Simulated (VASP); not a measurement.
# Os (P6_3/mmc) in VASP: single point with LDA

Aim: the single point of Os with LDA.

Program: VASP 6.6.1. These are calculated values, not measurements. Logs are shortened: lines on timing, memory, paths and dates and some standing lists are left out, and cuts for length are marked.

### Step 1. The cell of the first run

Symmetry: P6_3/mmc, No. 194, hexagonal system. Conventional cell: a = 2.746 Å, b = 2.746 Å, c = 4.326 Å, α = 90.00°, β = 90.00°, γ = 120.00°. Os (site symmetry -6m2) has 12 Os at 2.68 to 2.75 Å within 3.5 Å.

### Step 2. Single point, LDA

Contents of INCAR:

```
SYSTEM = Os
PREC     = Accurate       ! precision mode
ENCUT    = 600            ! plane-wave cutoff, eV
EDIFF    = 1E-6           ! SCF threshold, eV
ISMEAR   = 0              ! smearing method
SIGMA    = 0.1            ! smearing width, eV
LREAL    = .FALSE.        ! projectors in reciprocal space
LASPH    = .TRUE.         ! aspherical terms in the spheres
NELM     = 120            ! most SCF steps
ALGO     = Normal         ! electronic algorithm
ISIF     = 2              ! what is computed and relaxed
LWAVE    = .FALSE.        ! write WAVECAR
LCHARG   = .FALSE.        ! write CHGCAR
NBANDS   = 15             ! bands
GGA_COMPAT= .FALSE.
```

Contents of KPOINTS:

```
regular mesh
0
G
  18 18 10
  0 0 0
```

Contents of POSCAR:

```
Os
1.0
    2.7461342300      0.0000000000      0.0000000000
   -1.3730671200      2.3782220100      0.0000000000
    0.0000000000      0.0000000000      4.3263142200
Os
2
Direct
    0.3333333300      0.6666666700      0.2500000000
    0.6666666700      0.3333333300      0.7500000000
```

Potentials or basis: VASP PAW LDA potentials, release 64 (Os).

Command:

```console
$ cat potpaw_LDA.64/Os/POTCAR > POTCAR
$ mpirun -np 1 vasp_std > vasp.out
```

OUTCAR:

```text
SYSTEM = Os
   PREC = Accurate
   ENCUT = 600
   EDIFF = 1E-6
   ISMEAR = 0
   LREAL = .FALSE.
   LASPH = .TRUE.
   NELM = 120
   ISIF = 2

 ion  position               nearest neighbor table
   1  0.333  0.667  0.250-   2 2.68   2 2.68   2 2.68   2 2.68   2 2.68   2 2.68
   2  0.667  0.333  0.750-   1 2.68   1 2.68   1 2.68   1 2.68   1 2.68   1 2.68

  LATTYP: Found a hexagonal cell.
 ALAT       =     2.7461342300
 C/A-ratio  =     1.5754197929

  Lattice vectors:

 A1 = (   2.7461342300,   0.0000000000,   0.0000000000)
 A2 = (  -1.3730671200,   2.3782220100,   0.0000000000)
 A3 = (   0.0000000000,   0.0000000000,   4.3263142200)

Analysis of symmetry for initial positions (statically):
=====================================================================
 Subroutine PRICEL returns:
 Original cell was already a primitive cell.

 Routine SETGRP: Setting up the symmetry group for a
 hexagonal supercell.

 Subroutine GETGRP returns: Found 24 space group operations
 (whereof 12 operations were pure point group operations)
 out of a pool of 24 trial point group operations.

The static configuration has the point symmetry D_3d.
 The point group associated with its full space group is D_6h.

Analysis of symmetry for dynamics (positions and initial velocities):
=====================================================================
 Subroutine PRICEL returns:
 Original cell was already a primitive cell.

 Routine SETGRP: Setting up the symmetry group for a
 hexagonal supercell.

 Subroutine GETGRP returns: Found 24 space group operations
 (whereof 12 operations were pure point group operations)
 out of a pool of 24 trial point group operations.

The dynamic configuration has the point symmetry D_3d.
 The point group associated with its full space group is D_6h.

 Subroutine INISYM returns: Found 24 space group operations
 (whereof 12 operations are pure point group operations),
 and found     1 'primitive' translations

----------------------------------------------------------------------------------------

                                     Primitive cell

  volume of cell :      28.2548

  direct lattice vectors                    reciprocal lattice vectors
     2.746134230  0.000000000  0.000000000     0.364148259  0.210241096  0.000000000
    -1.373067120  2.378222010  0.000000000     0.000000000  0.420482190  0.000000000
     0.000000000  0.000000000  4.326314220     0.000000000  0.000000000  0.231143636

  length of vectors
     2.746134230  2.746134236  4.326314220     0.420482191  0.420482190  0.231143636

  position of ions in fractional coordinates (direct lattice)
     0.333333330  0.666666670  0.250000000
     0.666666670  0.333333330  0.750000000

  ion indices of the primitive-cell ions
   primitive index   ion index
                 1           1
                 2           2

----------------------------------------------------------------------------------------

 KPOINTS: regular mesh

Automatic generation of k-mesh.
 Grid dimensions read from file:
 generate k-points for:   18   18   10

 Generating k-lattice:

  Cartesian coordinates                     Fractional coordinates (reciprocal lattice)
     0.020230459  0.011680061  0.000000000     0.055555556 -0.000000000  0.000000000
     0.000000000  0.023360122  0.000000000     0.000000000  0.055555556  0.000000000
     0.000000000  0.000000000  0.023114364     0.000000000  0.000000000  0.100000000

  Length of vectors
     0.023360122  0.023360122  0.023114364

  Shift w.r.t. Gamma in fractional coordinates (k-lattice)
     0.000000000  0.000000000  0.000000000

 Subroutine IBZKPT returns following result:
 ===========================================

 Found    222 irreducible k-points:

 Following reciprocal coordinates:
            Coordinates               Weight
  0.000000  0.000000  0.000000      1.000000
  0.055556  0.000000  0.000000      6.000000
  0.111111  0.000000  0.000000      6.000000
  0.166667  0.000000  0.000000      6.000000
  0.222222  0.000000  0.000000      6.000000
  0.277778  0.000000  0.000000      6.000000
[... 16 lines left out ...]
  0.333333  0.111111  0.000000     12.000000
  0.388889  0.111111  0.000000     12.000000
 [... further k-points ...]
   k-points           NKPTS =    222   k-points in BZ     NKDIM =    222   number of bands    NBANDS=     15
   number of dos      NEDOS =    301   number of ions     NIONS =      2
   total plane-waves  NPLWV =  20736
   dimension x,y,z NGX =    24 NGY =   24 NGZ =   36
   dimension x,y,z NGXF=    48 NGYF=   48 NGZF=   72
   ions per type =               2
   NGX,Y,Z   is equivalent  to a cutoff of  14.53, 14.53, 13.83 a.u.
   NGXF,Y,Z  is equivalent  to a cutoff of  29.06, 29.06, 27.67 a.u.
 SYSTEM =  Os
   PREC   = accura    normal or accurate (medium, high low for compatibility)
   ISTART =      0    job   : 0-new  1-cont  2-samecut
   ICHARG =      2    charge: 1-file 2-atom 10-const
   ISPIN  =      1    spin polarized calculation?
   LNONCOLLINEAR =      F non collinear calculations
   LSORBIT =      F    spin-orbit coupling
   LASPH  =      T    aspherical Exc in radial PAW
   ENCUT  =  600.0 eV  44.10 Ry    6.64 a.u.   5.48  5.48  8.64*2*pi/ulx,y,z
   NELM   =    120;   NELMIN=  2; NELMDL= -5     # of ELM steps
   EDIFF  = 0.1E-05   stopping-criterion for ELM
   LREAL  =      F    real-space projection
   EDIFFG = 0.1E-04   stopping-criterion for IOM
   NSW    =      0    number of steps for IOM
   IBRION =     -1    ionic relax: 0-MD 1-quasi-New 2-CG
   NFREE  =      0    steps in history (QN), initial steepest desc. (CG)
   ISIF   =      2    stress and relaxation
   ISYM   =      2    0-nonsym 1-usesym 2-fastsym
   POTIM  = 0.5000    time-step for ionic-motion
   TEBEG  =    0.0;   TEEND  =   0.0 temperature during run
   PSTRESS=    0.0 pullay stress
   NELECT =      16.0000    total number of electrons
   NUPDOWN=      -1.0000    fix difference up-down
   EMIN   =  10.00;   EMAX   =-10.00  energy-range for DOS
   EFERMI =   0.00;   METHOD = LEGACY
   ISMEAR =     0;   SIGMA  =   0.10  broadening in eV -4-tet -1-fermi 0-gaus
   EFERMI_NEDOS =   21; number of points for ismear=-14 and -15
   IALGO  =     38    algorithm
   IMIX   =      4    mixing-type and parameters
     AMIX     =   0.40;   BMIX     =  1.00
     AMIX_MAG =   1.60;   BMIX_MAG =  1.00
  volume/ion in A,a.u.               =      14.13        95.34
  Fermi-wavevector in a.u.,A,eV,Ry     =   1.354412  2.559467 24.958956  1.834432
  Thomas-Fermi vector in A             =   2.481586
   LORBIT       =      0    0 simple, 1 ext, 2 COOP (PROOUT), +10 PAW based schemes
   GGA     = CA    functional components
   LHFCALC =     F    Hartree Fock is set to
   AEXX    =    0.0000 exact exchange contribution
   IVDW    =     0    specifies the selected vdW correction
   LEPSILON=     F    determine dielectric tensor
   LRPA    =     F    only Hartree local field effects (RPA)
 non-spin polarized calculation
 Gauss-broadening in eV      SIGMA  =   0.10
  energy-cutoff  :      600.00
  volume of cell :       28.25
 maximum number of plane-waves:       972
 NGX is ok and might be reduce to    24

 number of electron      16.0000001 magnetization

 Free energy of the ion-electron system (eV)
  ---------------------------------------------------
  ext. energy  EPLUGINS =         0.00000000
  ---------------------------------------------------
  free energy    TOTEN  =       -25.28141202 eV

  energy without entropy =      -25.27350486  energy(sigma->0) =      -25.27745844

 E-fermi :   9.2318     XC(G=0): -14.1245

 val. band max:        9.2246469307   @ k =   0.2778   0.0000   0.1000
 cond. band min:       9.2370101405   @ k =   0.1667   0.1111   0.3000
 fundamental gap:      0.0123632098
 Fermi energy:         9.2318352999

 k-point     1 :       0.0000    0.0000    0.0000
  band No.  band energies     occupation
      1      -1.5400      2.00000
      2       1.5737      2.00000
      3       6.2111      2.00000
      4       6.2111      2.00000
      5       6.4928      2.00000
      6       7.0439      2.00000
      7       7.0439      2.00000
      8       7.6586      2.00000
      9       7.6586      2.00000
     10       9.4110      0.01130
     11      10.8862      0.00000
     12      10.8862      0.00000
     13      18.2301      0.00000
     14      23.3477      0.00000
     15      26.0873      0.00000

 k-point     2 :       0.0556    0.0000    0.0000
  band No.  band energies     occupation
      1      -1.4160      2.00000
      2       1.6836      2.00000
      3       5.9357      2.00000
      4       6.3195      2.00000
      5       6.7354      2.00000
      6       6.9706      2.00000
      7       7.1450      2.00000
      8       7.5152      2.00000
      9       7.5701      2.00000
     10       8.7682      2.00000
     11      10.9484      0.00000
     12      11.7080      0.00000
     13      18.2209      0.00000
     14      23.6031      0.00000
     15      26.2482      0.00000

 k-point     3 :       0.1111    0.0000    0.0000
  band No.  band energies     occupation
      1      -1.0541      2.00000
      2       1.9915      2.00000
      3       5.5223      2.00000
      4       6.6405      2.00000
      5       6.7458      2.00000
      6       6.9497      2.00000
      7       7.1236      2.00000
      8       7.3356      2.00000
      9       7.4436      2.00000
     10       8.0868      2.00000
     11      11.1067      0.00000
     12      13.0685      0.00000
     13      18.1753      0.00000
     14      24.2950      0.00000
     15      26.6690      0.00000

 k-point     4 :       0.1667    0.0000    0.0000
  band No.  band energies     occupation
      1      -0.4870      2.00000
      2       2.4158      2.00000
      3       5.1300      2.00000
      4       6.0539      2.00000
      5       6.4866      2.00000
      6       7.0190      2.00000
      7       7.1611      2.00000
      8       7.5770      2.00000
      9       7.7276      2.00000
     10       7.9248      2.00000
     11      11.3044      0.00000
     12      14.5321      0.00000
     13      18.0637      0.00000
     14      24.9865      0.00000
     15      26.8532      0.00000
[... 307 lines left out ...]
 k-point    22 :       0.2778    0.1111    0.0000
  band No.  band energies     occupation
      1       1.9620      2.00000
      2       2.9913      2.00000
      3       3.6772      2.00000
      4       4.8828      2.00000
      5       5.8260      2.00000
      6       6.6208      2.00000
      7       7.0794      2.00000
      8       9.1739      1.58769
      9      10.0424      0.00000
     10      11.0454      0.00000
     11      11.6203      0.00000
     12      17.7144      0.00000
     13      19.3917      0.00000
     14      19.9493      0.00000
     15      22.0802      0.00000

 k-point    23 :       0.3333    0.1111    0.0000
  band No.  band energies     occupation
      1       2.3916      2.00000
      2       2.7614      2.00000
      3       3.2492      2.00000
      4       5.3473      2.00000
      5       5.7131      2.00000
      6       6.8429      2.00000
      7       7.0357      2.00000
      8       9.9874      0.00000
      9      10.7518      0.00000
     10      11.6750      0.00000
     11      12.0697      0.00000
     12      17.6310      0.00000
     13      18.3093      0.00000
     14      20.5834      0.00000
     15      20.7321      0.00000

 k-point    24 :       0.3889    0.1111    0.0000
  band No.  band energies     occupation
      1       2.5389      2.00000
      2       2.6473      2.00000
      3       2.9868      2.00000
      4       5.6576      2.00000
      5       5.8041      2.00000
      6       6.6776      2.00000
      7       7.3545      2.00000
      8      10.7852      0.00000
      9      11.1939      0.00000
     10      11.7057      0.00000
     11      13.0771      0.00000
     12      16.0853      0.00000
     13      18.6267      0.00000
     14      19.7007      0.00000
     15      21.4553      0.00000

 [... further k-points ...]

------------------------ aborting loop because EDIFF is reached ----------------------------------------

  FORCE on cell =-STRESS in cart. coord.  units (eV):
  Direction    XX          YY          ZZ          XY          YZ          ZX
  --------------------------------------------------------------------------------------
  -------------------------------------------------------------------------------------
  Total       -2.1566722     -2.1566722     -1.9691724      0.0000000      0.0000000      0.0000000
  in kB     -122.2932580   -122.2932585   -111.6611556      0.0000003      0.0000000      0.0000000
  external PRESSURE =    -118.7492240 kB  Pullay stress =       0.0000000 kB

 VOLUME and BASIS-vectors are now :
 -----------------------------------------------------------------------------
  energy-cutoff  :      600.00
  volume of cell :       28.25
      direct lattice vectors                 reciprocal lattice vectors
     2.746134230  0.000000000  0.000000000     0.364148259  0.210241096  0.000000000
    -1.373067120  2.378222010  0.000000000     0.000000000  0.420482190  0.000000000
     0.000000000  0.000000000  4.326314220     0.000000000  0.000000000  0.231143636

 POSITION                                       TOTAL-FORCE (eV/Angst)
 -----------------------------------------------------------------------------------
     -0.00000      1.58548      1.08158         0.000000      0.000000      0.000000
      1.37307      0.79274      3.24474        -0.000000      0.000000      0.000000
 -----------------------------------------------------------------------------------
    total drift:                               -0.000000      0.000000     -0.000000

  FREE ENERGIE OF THE ION-ELECTRON SYSTEM (eV)
  ---------------------------------------------------
  free  energy   TOTEN  =       -25.2814120160 eV

  energy  without entropy=      -25.2735048585  energy(sigma->0) =      -25.27745844
```

It took 2.4 min on 1 thread of Intel Xeon 8481C, shared host; peak memory 0.22 GiB.

Results:

| Item | Value |
| --- | --- |
| Free energy | -25.2814 eV |
| Pressure | -11.9 GPa |
| Band gap on the k mesh | zero (bands 8 and 9 overlap by 3.86 eV) |

Stress tensor (GPa, compression positive):
```
-12.23   0.00   0.00
  0.00 -12.23   0.00
  0.00   0.00 -11.17
```

Levels at points of the mesh, in eV from the Fermi level:
| k point | band 4 | band 5 | band 6 | band 7 | band 8 | band 9 | band 10 | band 11 | band 12 | band 13 |
| --- | --- | --- | --- | --- | --- | --- | --- | --- | --- | --- |
| (0.00, 0.00, 0.00) | -3.02 | -2.74 | -2.19 | -2.19 | -1.57 | -1.57 | 0.18 | 1.65 | 1.65 | 9.00 |
| (0.50, 0.00, 0.00) | -3.52 | -2.82 | -2.50 | -1.83 | 1.97 | 2.53 | 2.68 | 4.36 | 5.66 | 9.31 |
| (0.00, 0.00, 0.50) | -3.49 | -3.22 | -3.22 | -3.22 | -3.22 | 0.87 | 0.87 | 0.87 | 0.87 | 13.82 |
| (0.50, 0.00, 0.50) | -5.24 | -1.20 | -1.20 | -0.09 | -0.09 | 2.30 | 2.30 | 3.29 | 3.29 | 9.03 |

Caveat: the cell stands under tension; spin-orbit coupling is left out, which moves the levels of the heavy elements.
